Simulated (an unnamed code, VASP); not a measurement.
# Cd15SnS16 in VASP and in the unnamed code

```
Sn Cd S
1.0
     8.30000    0.00000    0.00000
    -4.15000    7.18801    0.00000
     0.00000    0.00000   13.47400
Sn Cd S
1 15 16
Direct
  0.16667 0.33333 0.00000
  0.16667 0.33333 0.50000
  0.16667 0.83333 0.00000
  0.16667 0.83333 0.50000
  0.66667 0.33333 0.00000
  0.66667 0.33333 0.50000
  0.66667 0.83333 0.00000
  0.66667 0.83333 0.50000
  0.33333 0.16667 0.25000
  0.33333 0.16667 0.75000
  0.33333 0.66667 0.25000
  0.33333 0.66667 0.75000
  0.83333 0.16667 0.25000
  0.83333 0.16667 0.75000
  0.83333 0.66667 0.25000
  0.83333 0.66667 0.75000
  0.16667 0.33333 0.18750
  0.16667 0.33333 0.68750
  0.16667 0.83333 0.18750
  0.16667 0.83333 0.68750
  0.66667 0.33333 0.18750
  0.66667 0.33333 0.68750
  0.66667 0.83333 0.18750
  0.66667 0.83333 0.68750
  0.33333 0.16667 0.43750
  0.33333 0.16667 0.93750
  0.33333 0.66667 0.43750
  0.33333 0.66667 0.93750
  0.83333 0.16667 0.43750
  0.83333 0.16667 0.93750
  0.83333 0.66667 0.43750
  0.83333 0.66667 0.93750
```

Alike in both runs: task relaxation of the atoms; functional PBE; k mesh 3 × 3 × 2; occupations fermi-dirac, width 0.01 eV; no spin polarisation.

|  | VASP | unnamed code |
| --- | --- | --- |
| version | VASP 6.6.1 | unnamed code |
| potentials or method | VASP PAW PBE potentials, release 64 (Sn_d, Cd, S) | plane-wave PAW, scalar-relativistic |
| plane-wave cutoff (eV) | 520 | 420 |
| valence electrons in the cell | 290 | 410 |

```tsv
	VASP	unnamed code	unnamed code less VASP
gap on the k mesh at the Fermi level, each at its own relaxed structure (eV)	0.43	0.46	+0.029
```

VASP's potentials hold 290 valence electrons a cell and the unnamed code's 410, so a difference there can come from the potentials and not from the codes. The unnamed code's warnings: stress scf threshold loose.

How long it took:

|  | VASP | unnamed code |
| --- | --- | --- |
| wall time | not given | 5.2 min |
| run on | 1 MPI rank | 4 threads |
| processor | Intel Xeon 8481C | Arm Neoverse V1 |
| GPUs | 1 NVIDIA H100 GPU | none |
| launch command | `mpirun -np 1 vasp_std > vasp.out` | `dft run input.yaml --threads 4 --pin off --max-ram 8192MiB --backend cpu --events-out ev --progress --plain --runs-dir out` |

Each time is that of a single run on a shared host, so it is rough. The unnamed code's time covers its whole relaxation, of 8 steps. The unnamed code was a development build. These times show the scale of the cost.
